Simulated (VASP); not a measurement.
# EuIr2Au (P4/nmm) in VASP: single point with PBE+U

Aim: the single point of EuIr2Au with PBE+U.

Program: VASP 6.6.1. These are calculated values, not measurements. Logs are shortened: lines on timing, memory, paths and dates and some standing lists are left out, and cuts for length are marked.

### Step 1. The cell of the first run

It takes space group P4/nmm (No. 129, tetragonal). The conventional cell has a = 4.023 Å, b = 4.023 Å, c = 9.461 Å, α = 90.00°, β = 90.00°, γ = 90.00°. Within 3.4 Å of Au (site symmetry -4m2) lie 4 Ir at 2.57 Å and 4 Au at 2.84 Å and 4 Eu at 3.08 Å. Within 3.4 Å of Ir (site symmetry 4mm) lie 4 Au at 2.57 Å and 4 Eu at 2.94 Å. Ir (site symmetry -4m2) has 8 Ir at 2.84 to 3.72 Å and 4 Eu at 3.13 Å within 3.8 Å. Eu (site symmetry 4mm) has 9 Ir at 2.94 to 3.94 Å and 4 Au at 3.08 Å and 4 Eu at 4.02 Å within 4.1 Å.

### Step 2. Single point, PBE+U, collinear spin, antiferromagnetic start

File INCAR:

```
SYSTEM = EuIr2Au
PREC     = Accurate       ! precision mode
ENCUT    = 690            ! plane-wave cutoff, eV
EDIFF    = 1E-6           ! SCF threshold, eV
ISMEAR   = -1             ! smearing method
SIGMA    = 0.1            ! smearing width, eV
LREAL    = .False.        ! projectors in reciprocal space
LASPH    = .True.         ! aspherical terms in the spheres
NELM     = 300            ! most SCF steps
ALGO     = All            ! electronic algorithm
ISIF     = 2              ! what is computed and relaxed
LWAVE    = .False.        ! write WAVECAR
LCHARG   = .False.        ! write CHGCAR
ISPIN    = 2              ! spin polarisation
MAGMOM   = 0 0 1 -1 1 -1 7 -7 ! initial moments
LORBIT   = 11             ! projections on sites
LMAXMIX  = 6              ! l up to which the mixer works
LDAU     = .True.         ! DFT+U
LDAUTYPE = 2            
LDAUL    = -1 2 3         ! shell
LDAUU    = 0 0.83 5.18    ! U, eV
LDAUJ    = 0 0 0        
LDAUPRINT= 1            
GGA      = PE             ! functional
NBANDS   = 60             ! bands
GGA_COMPAT= .False.      
ISEARCH  = 1            
KPAR     = 4
```

File KPOINTS:

```
Automatic mesh
0
Gamma
  6 6 3
  0 0 0
```

File POSCAR:

```
EuIr2Au
1.0
    4.0231949700      0.0000000000      0.0000000000
    0.0000000000      4.0231949700      0.0000000000
    0.0000000000      0.0000000000      9.4612198300
Au Ir Eu
2 4 2
Direct
    0.7500000000      0.2500000000      0.0000000000
    0.2500000000      0.7500000000      0.0000000000
    0.2500000000      0.2500000000      0.1694000000
    0.7500000000      0.7500000000      0.8306000000
    0.7500000000      0.2500000000      0.5000000000
    0.2500000000      0.7500000000      0.5000000000
    0.2500000000      0.2500000000      0.7531500000
    0.7500000000      0.7500000000      0.2468500000
```

Potentials or basis: VASP PAW PBE potentials, release 64 (Au, Ir, Eu).

Started as:

```
$ cat potpaw_PBE.64/Au/POTCAR potpaw_PBE.64/Ir/POTCAR potpaw_PBE.64/Eu/POTCAR > POTCAR
$ mpirun -np 4 vasp_std > vasp.out
```

OUTCAR:

```text
SYSTEM = EuIr2Au
   PREC = Accurate
   ENCUT = 690
   EDIFF = 1E-6
   ISMEAR = -1
   LREAL = .False.
   LASPH = .True.
   NELM = 300
   ISIF = 2
   ISPIN = 2
   LORBIT = 11
   GGA = PE

 ion  position               nearest neighbor table
   1  0.750  0.250  0.000-   3 2.57   4 2.57   4 2.57   3 2.57   2 2.84   2 2.84   2 2.84   2 2.84
                             7 3.08   8 3.08   7 3.08   8 3.08
   2  0.250  0.750  0.000-   3 2.57   4 2.57   3 2.57   4 2.57   1 2.84   1 2.84   1 2.84   1 2.84
                             7 3.08   8 3.08   8 3.08   7 3.08
   3  0.250  0.250  0.169-   1 2.57   2 2.57   2 2.57   1 2.57   8 2.94   8 2.94   8 2.94   8 2.94
[... 7 lines left out ...]
   7  0.250  0.250  0.753-   4 2.94   4 2.94   4 2.94   4 2.94   2 3.08   1 3.08   1 3.08   2 3.08
                             5 3.13   6 3.13   5 3.13   6 3.13
   8  0.750  0.750  0.247-   3 2.94   3 2.94   3 2.94   3 2.94   2 3.08   2 3.08   1 3.08   1 3.08
                             5 3.13   6 3.13   6 3.13   5 3.13

  LATTYP: Found a simple tetragonal cell.
 ALAT       =     4.0231949700
 C/A-ratio  =     2.3516682389

  Lattice vectors:

 A1 = (   4.0231949700,   0.0000000000,   0.0000000000)
 A2 = (   0.0000000000,   4.0231949700,   0.0000000000)
 A3 = (   0.0000000000,   0.0000000000,   9.4612198300)

Analysis of symmetry for initial positions (statically):
=====================================================================
 Subroutine PRICEL returns:
 Original cell was already a primitive cell.

 Routine SETGRP: Setting up the symmetry group for a
 simple tetragonal supercell.

 Subroutine GETGRP returns: Found 16 space group operations
 (whereof  4 operations were pure point group operations)
 out of a pool of 16 trial point group operations.

The static configuration has the point symmetry C_2h.
 The point group associated with its full space group is D_4h.

Analysis of symmetry for dynamics (positions and initial velocities):
=====================================================================
 Subroutine PRICEL returns:
 Original cell was already a primitive cell.

 Routine SETGRP: Setting up the symmetry group for a
 simple tetragonal supercell.

 Subroutine GETGRP returns: Found 16 space group operations
 (whereof  4 operations were pure point group operations)
 out of a pool of 16 trial point group operations.

The dynamic configuration has the point symmetry C_2h.
 The point group associated with its full space group is D_4h.

Analysis of structural, dynamic, and magnetic symmetry:
=====================================================================
 Subroutine PRICEL returns:
 Original cell was already a primitive cell.

 Routine SETGRP: Setting up the symmetry group for a
 simple tetragonal supercell.

 Subroutine GETGRP returns: Found  8 space group operations
 (whereof  2 operations were pure point group operations)
 out of a pool of 16 trial point group operations.

The overall configuration has the point symmetry S_2 .
 The point group associated with its full space group is D_2h.

 Subroutine INISYM returns: Found  8 space group operations
 (whereof  2 operations are pure point group operations),
 and found     1 'primitive' translations

[... 124 lines left out ...]
   IMIX   =      4    mixing-type and parameters
     AMIX     =   0.40;   BMIX     =  1.00
     AMIX_MAG =   1.60;   BMIX_MAG =  1.00
  volume/ion in A,a.u.               =      19.14       129.18
  Fermi-wavevector in a.u.,A,eV,Ry     =   1.381363  2.610397 25.962127  1.908162
  Thomas-Fermi vector in A             =   2.506154
   LORBIT       =     11    0 simple, 1 ext, 2 COOP (PROOUT), +10 PAW based schemes
 LDA+U is selected, type is set to LDAUTYPE =  2
   angular momentum for each species LDAUL =    -1    2    3
   U (eV)           for each species LDAUU =   0.0  0.8  5.2
   J (eV)           for each species LDAUJ =   0.0  0.0  0.0
   GGA     = PE    functional components
   LHFCALC =     F    Hartree Fock is set to
   AEXX    =    0.0000 exact exchange contribution
   IVDW    =     0    specifies the selected vdW correction
   LEPSILON=     F    determine dielectric tensor
   LRPA    =     F    only Hartree local field effects (RPA)
 spin polarized calculation
  energy-cutoff  :      690.00
  volume of cell :      153.14
 maximum number of plane-waves:      6328
 NGX is ok and might be reduce to    36

 number of electron      91.9999992 magnetization       0.0000000

atom =   3  type =  2  l = 2

 onsite density matrix

spin component  1
[... 194 lines left out ...]
  o =  0.0035  v =  0.7483  0.0000  0.6634 -0.0000  0.0000 -0.0000 -0.0000  0.0000  0.0000  0.0000  0.0000  0.0000  0.0000  0.0000      0.0000  0.0000  0.0000  0.0000  0.0000  0.0000  0.0000  0.0000  0.0000  0.0000  0.0000  0.0000  0.0000  0.0000
  o =  0.0035  v = -0.0000 -0.0000 -0.0000 -0.0000  0.6724 -0.0000 -0.7402  0.0000  0.0000  0.0000  0.0000  0.0000  0.0000  0.0000      0.0000  0.0000  0.0000  0.0000  0.0000  0.0000  0.0000  0.0000  0.0000  0.0000  0.0000  0.0000  0.0000  0.0000
  o =  0.0038  v = -0.0000 -0.0000 -0.0000 -0.9999 -0.0000 -0.0106  0.0000  0.0000  0.0000  0.0000  0.0000  0.0000  0.0000  0.0000      0.0000  0.0000  0.0000  0.0000  0.0000  0.0000  0.0000  0.0000  0.0000  0.0000  0.0000  0.0000  0.0000  0.0000
  o =  0.0045  v =  0.0000 -0.0000 -0.0000 -0.0106  0.0000  0.9999 -0.0000  0.0000  0.0000  0.0000  0.0000  0.0000  0.0000  0.0000      0.0000  0.0000  0.0000  0.0000  0.0000  0.0000  0.0000  0.0000  0.0000  0.0000  0.0000  0.0000  0.0000  0.0000
  o =  0.0052  v = -0.0000  1.0000  0.0000 -0.0000  0.0000  0.0000 -0.0000  0.0000  0.0000  0.0000  0.0000  0.0000  0.0000  0.0000      0.0000  0.0000  0.0000  0.0000  0.0000  0.0000  0.0000  0.0000  0.0000  0.0000  0.0000  0.0000  0.0000  0.0000
  o =  0.0060  v =  0.0000  0.0000 -0.0000  0.0000 -0.7402  0.0000 -0.6724  0.0000  0.0000  0.0000  0.0000  0.0000  0.0000  0.0000      0.0000  0.0000  0.0000  0.0000  0.0000  0.0000  0.0000  0.0000  0.0000  0.0000  0.0000  0.0000  0.0000  0.0000
  o =  0.0066  v = -0.6634 -0.0000  0.7483  0.0000 -0.0000  0.0000 -0.0000  0.0000  0.0000  0.0000  0.0000  0.0000  0.0000  0.0000      0.0000  0.0000  0.0000  0.0000  0.0000  0.0000  0.0000  0.0000  0.0000  0.0000  0.0000  0.0000  0.0000  0.0000
  o =  0.3605  v =  0.0000  0.0000  0.0000  0.0000  0.0000  0.0000  0.0000  0.6217  0.0000 -0.7833  0.0000 -0.0000  0.0000 -0.0000      0.0000  0.0000  0.0000  0.0000  0.0000  0.0000  0.0000  0.0000  0.0000  0.0000  0.0000  0.0000  0.0000  0.0000
  o =  0.9855  v =  0.0000  0.0000  0.0000  0.0000  0.0000  0.0000  0.0000  0.0000  0.0000  0.0000 -0.0000 -0.8045  0.0000 -0.5939      0.0000  0.0000  0.0000  0.0000  0.0000  0.0000  0.0000  0.0000  0.0000  0.0000  0.0000  0.0000  0.0000  0.0000
  o =  0.9866  v =  0.0000  0.0000  0.0000  0.0000  0.0000  0.0000  0.0000  0.0000 -0.0000  0.0000 -0.0605  0.0000  0.9982  0.0000      0.0000  0.0000  0.0000  0.0000  0.0000  0.0000  0.0000  0.0000  0.0000  0.0000  0.0000  0.0000  0.0000  0.0000
  o =  0.9874  v =  0.0000  0.0000  0.0000  0.0000  0.0000  0.0000  0.0000 -0.7833  0.0000 -0.6217  0.0000 -0.0000  0.0000 -0.0000      0.0000  0.0000  0.0000  0.0000  0.0000  0.0000  0.0000  0.0000  0.0000  0.0000  0.0000  0.0000  0.0000  0.0000
  o =  0.9883  v =  0.0000  0.0000  0.0000  0.0000  0.0000  0.0000  0.0000  0.0000 -0.0000 -0.0000 -0.0000  0.5939 -0.0000 -0.8045      0.0000  0.0000  0.0000  0.0000  0.0000  0.0000  0.0000  0.0000  0.0000  0.0000  0.0000  0.0000  0.0000  0.0000
  o =  0.9893  v =  0.0000  0.0000  0.0000  0.0000  0.0000  0.0000  0.0000  0.0000 -0.0000 -0.0000 -0.9982 -0.0000 -0.0605  0.0000      0.0000  0.0000  0.0000  0.0000  0.0000  0.0000  0.0000  0.0000  0.0000  0.0000  0.0000  0.0000  0.0000  0.0000
  o =  0.9895  v =  0.0000  0.0000  0.0000  0.0000  0.0000  0.0000  0.0000  0.0000 -1.0000  0.0000  0.0000 -0.0000 -0.0000  0.0000      0.0000  0.0000  0.0000  0.0000  0.0000  0.0000  0.0000  0.0000  0.0000  0.0000  0.0000  0.0000  0.0000  0.0000

 number of electron      91.9999992 magnetization      -0.0000000

 Free energy of the ion-electron system (eV)
  ---------------------------------------------------
  ext. energy  EPLUGINS =         0.00000000
  ---------------------------------------------------
  free energy    TOTEN  =       -55.42794430 eV

  energy without entropy =      -55.03320690  energy(sigma->0) =      -55.23057560

 E-fermi :   6.3588     XC(G=0): -12.1674

 val. band max:        6.3462502131   @ k =   0.0000   0.0000   0.3333
 cond. band min:       6.3641521915   @ k =  -0.1667   0.3333   0.3333
 fundamental gap:      0.0179019784
 Fermi energy:         6.3587965180

 spin component 1

 k-point     1 :       0.0000    0.0000    0.0000
  band No.  band energies     occupation
      1     -34.7606      1.00000
      2     -31.8829      1.00000
      3     -13.4803      1.00000
      4     -13.3355      1.00000
      5     -13.3280      1.00000
      6     -11.4918      1.00000
[... 2921 lines left out ...]
     57      10.7575      0.00000
     58      11.1379      0.00000

 [... further k-points ...]

 [bands above 58 left out]

------------------------ aborting loop because EDIFF is reached ----------------------------------------

  FORCE on cell =-STRESS in cart. coord.  units (eV):
  Direction    XX          YY          ZZ          XY          YZ          ZX
  --------------------------------------------------------------------------------------
  -------------------------------------------------------------------------------------
  Total        9.8545921      9.2575728     13.3305897     -0.0000000      0.0000000      0.0000000
  in kB      103.1003029     96.8541924    139.4667404     -0.0000000      0.0000000      0.0000000
  external PRESSURE =     113.1404119 kB  Pullay stress =       0.0000000 kB

 VOLUME and BASIS-vectors are now :
 -----------------------------------------------------------------------------
  energy-cutoff  :      690.00
  volume of cell :      153.14
      direct lattice vectors                 reciprocal lattice vectors
     4.023194970  0.000000000  0.000000000     0.248558672  0.000000000  0.000000000
     0.000000000  4.023194970  0.000000000     0.000000000  0.248558672  0.000000000
     0.000000000  0.000000000  9.461219830     0.000000000  0.000000000  0.105694616

 POSITION                                       TOTAL-FORCE (eV/Angst)
 -----------------------------------------------------------------------------------
      3.01740      1.00580      0.00000         0.000000      0.000000      0.084224
      1.00580      3.01740      0.00000         0.000000      0.000000     -0.084224
      1.00580      1.00580      1.60273         0.000000      0.000000      4.534103
      3.01740      3.01740      7.85849        -0.000000      0.000000     -4.534103
      3.01740      1.00580      4.73061         0.000000      0.000000     -0.055277
      1.00580      3.01740      4.73061         0.000000     -0.000000      0.055277
      1.00580      1.00580      7.12572         0.000000     -0.000000     -1.767237
      3.01740      3.01740      2.33550         0.000000      0.000000      1.767237
 -----------------------------------------------------------------------------------
    total drift:                                0.000000      0.000000      0.000000

  FREE ENERGIE OF THE ION-ELECTRON SYSTEM (eV)
  ---------------------------------------------------
  free  energy   TOTEN  =       -55.4279442986 eV

  energy  without entropy=      -55.0331723193  energy(sigma->0) =      -55.23055831

 total charge

# of ion       s       p       d       f       tot
--------------------------------------------------
    1        0.702   0.551   8.723   0.000   9.976
    2        0.702   0.551   8.723   0.000   9.976
    3        0.658   0.389   7.432   0.000   8.478
    4        0.658   0.389   7.432   0.000   8.478
    5        0.634   0.290   6.986   0.000   7.910
    6        0.634   0.290   6.986   0.000   7.910
    7        2.071   5.731   0.599   6.312  14.714
    8        2.071   5.731   0.599   6.312  14.714
--------------------------------------------------
tot          8.130  13.922  47.479  12.624  82.155

 magnetization (x)

# of ion       s       p       d       f       tot
--------------------------------------------------
    1        0.000  -0.001   0.006   0.000   0.005
    2       -0.000   0.001  -0.006   0.000  -0.005
    3       -0.003  -0.012   0.168   0.000   0.152
    4        0.003   0.012  -0.168   0.000  -0.152
    5       -0.000   0.000   0.031   0.000   0.031
    6        0.000  -0.000  -0.031   0.000  -0.031
    7       -0.005  -0.095   0.101   6.248   6.249
    8        0.005   0.095  -0.101  -6.248  -6.249
--------------------------------------------------
tot          0.000   0.000   0.000   0.000   0.000
```

Wall time 31 min (4 MPI ranks of Intel Xeon Platinum 8488C (Sapphire Rapids), shared host); peak memory 1.6 GiB.

What came out:

```yaml
Free_energy: -55.4279 eV
Pressure: 11.3 GPa
Largest_force: 4.534 eV/Å
Band_gap_on_the_k_mesh: zero (filled and empty bands overlap)
Net_moment: 0.00 μB per cell
Site_moments: Au +0.01, -0.01; Ir +0.15, -0.15, +0.03, -0.03; Eu +6.25, -6.25 μB
Valence_electrons_inside_the_program's_atomic_spheres: Au 9.98; Ir 8.48, 7.91 (each value once); Eu 14.71
```

Forces on the atoms (eV/Å):
```
Au   0.000  0.000  0.084
Au   0.000  0.000 -0.084
Ir   0.000  0.000  4.534
Ir   0.000  0.000 -4.534
Ir   0.000  0.000 -0.055
Ir   0.000  0.000  0.055
Eu   0.000  0.000 -1.767
Eu   0.000  0.000  1.767
```

Stress tensor (GPa, compression positive):
```
10.31  0.00  0.00
 0.00  9.69  0.00
 0.00  0.00 13.95
```

Levels at points of the mesh, in eV from the Fermi level:
Spin up:
| k point | band 44 | band 45 | band 46 | band 47 | band 48 | band 49 |
| --- | --- | --- | --- | --- | --- | --- |
| (0.00, 0.00, 0.00) | -0.24 | -0.15 | 0.26 | 0.89 | 1.28 | 2.20 |
| (0.50, 0.00, 0.00) | -0.65 | -0.59 | -0.57 | -0.30 | -0.29 | 0.19 |
| (0.00, 0.50, 0.00) | -0.70 | -0.55 | -0.54 | -0.32 | -0.31 | 0.01 |
| (0.50, 0.50, 0.00) | -0.23 | 0.15 | 0.16 | 0.23 | 0.80 | 0.88 |
Spin down:
```
           k point  band 44  band 45  band 46  band 47  band 48  band 49
(0.00, 0.00, 0.00)    -0.24    -0.15     0.26     0.89     1.28     2.20
(0.50, 0.00, 0.00)    -0.65    -0.59    -0.57    -0.30    -0.29     0.19
(0.00, 0.50, 0.00)    -0.70    -0.55    -0.54    -0.32    -0.31     0.01
(0.50, 0.50, 0.00)    -0.23     0.15     0.16     0.23     0.80     0.88
```

Eigenvalues of the final occupation matrices:
```csv
site,spin,trace,eigenvalues
site 3 d,1,3.83,0.73 0.75 0.75 0.77 0.84
site 3 d,2,3.66,0.69 0.72 0.72 0.73 0.81
site 4 d,1,3.66,0.69 0.72 0.72 0.73 0.81
site 4 d,2,3.83,0.73 0.75 0.75 0.77 0.84
site 5 d,1,3.53,0.65 0.68 0.72 0.73 0.74
site 5 d,2,3.50,0.65 0.67 0.70 0.73 0.74
site 6 d,1,3.50,0.65 0.67 0.70 0.73 0.74
site 6 d,2,3.53,0.65 0.68 0.72 0.73 0.74
site 7 f,1,6.29,0.36 0.99 0.99 0.99 0.99 0.99 0.99
site 7 f,2,0.03,0.00 0.00 0.00 0.00 0.01 0.01 0.01
site 8 f,1,0.03,0.00 0.00 0.00 0.00 0.01 0.01 0.01
site 8 f,2,6.29,0.36 0.99 0.99 0.99 0.99 0.99 0.99
```

Caveat: the cell stands under pressure; the antiferromagnetic order is the one typed at the start, and another may lie lower; spin-orbit coupling is left out, which moves the levels of the heavy elements; forces of over 1 eV/Å act on the atoms, so gaps and moduli don't describe the material at rest.
